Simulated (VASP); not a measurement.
Write the native input for VASP 6.6.1 that does the following.

- Task: single point
- Functional: PBEsol
- Potentials or basis: VASP PAW PBE potentials, release 64 (N, B, Sb)
- Cutoff: 520 eV
- k mesh: 2 × 2 × 2
- Occupations: fermi-dirac, width 0.02 eV
- Spin: no spin polarisation
- Dipole correction: no
- Further INCAR settings: LREAL = Auto; ALGO = Normal; EDIFF = 1e-06; NBANDS = 86

The structure of B2SbN lies in POSCAR:

```
B2SbN
1.0
    6.3126281303      0.0000000000      0.0000000000
    0.0000000000      6.3126281303      0.0000000000
    0.0000000000      0.0000000000      9.2032863856
N B Sb
8 16 8
Direct
   -0.0002327081      0.0039577811      0.0007212641
   -0.0036707374      0.0040748480      0.4945339968
   -0.0015302660      0.5149696660      0.0036835755
    0.0019278817      0.5083172862      0.5009517043
    0.4833628620     -0.0002932218     -0.0002285053
    0.5031576286      0.0046145598      0.4992430755
    0.5240815603      0.5010556514      0.0011111248
    0.5149832895      0.4941141686      0.5013055996
   -0.0055051556      0.2323593232      0.4112405983
    0.2272684166     -0.0048444165      0.0835566740
    0.0039465338      0.2450606892      0.9163274559
    0.2534506971      0.0034318511      0.5795186389
   -0.0077405162      0.7335634073      0.4149070060
    0.2433095960      0.5024726524      0.0894685839
    0.0016582634      0.7409777518      0.9195472840
    0.2365021302      0.5084627090      0.5829528470
    0.4952495118      0.2592455894      0.4134546987
    0.7301917529      0.0030673437      0.0842507739
    0.5065408470      0.2544838642      0.9214604050
    0.7631908455     -0.0054520874      0.5776135586
    0.5001664813      0.7458015747      0.4195205754
    0.7399729405      0.5017124302      0.0850616798
    0.5036458563      0.7480866768      0.9153660602
    0.7387341538      0.4923416897      0.5838081936
    0.2470544705      0.2508340373      0.2486672591
    0.2569058349      0.2513602841      0.7500380528
    0.2499161946      0.7477346840      0.2507175050
    0.2500689043      0.7543492032      0.7515992342
    0.7480676673      0.2471111822      0.2496431061
    0.7489007593      0.2516935842      0.7518470805
    0.7495320336      0.7483409291      0.2473974953
    0.7531774250      0.7485145493      0.7501108529
```

One way to write it, as run:

INCAR

```
PREC = Accurate
ENCUT = 520
EDIFF = 1E-6
ISMEAR = -1
SIGMA = 0.02
LREAL = Auto
LASPH = True
NELM = 120
ALGO = Normal
ISIF = 2
LWAVE = False
LCHARG = False
GGA = PS
NBANDS = 86
GGA_COMPAT = False
```

KPOINTS

```
regular mesh
0
Gamma
  2 2 2
```

Potentials or basis: VASP PAW PBE potentials, release 64 (N, B, Sb).

Run with:

```console
$ cat potpaw_PBE.64/N/POTCAR potpaw_PBE.64/B/POTCAR potpaw_PBE.64/Sb/POTCAR > POTCAR
$ mpirun -np 1 vasp_std > vasp.out
```

It gave:

```
Pressure               : -1.4 GPa
Largest force          : 1.321 eV/Å
Band gap on the k mesh : zero (bands 64 and 65 overlap by 0.14 eV)
```

Caveat: the k points lie up to 0.50 Å⁻¹ apart; the atoms stand as in a frame of molecular dynamics; semilocal functionals underestimate gaps, and a narrow one can read as zero; the PAW data sets were made with another functional, which shifts forces and pressure a little; spin-orbit coupling is left out, which moves the levels of the heavy elements.

Run time: 16 min on 1 thread of Oxide Virtual Turin-like Processor, with other jobs on the host, peak memory 0.47 GiB.
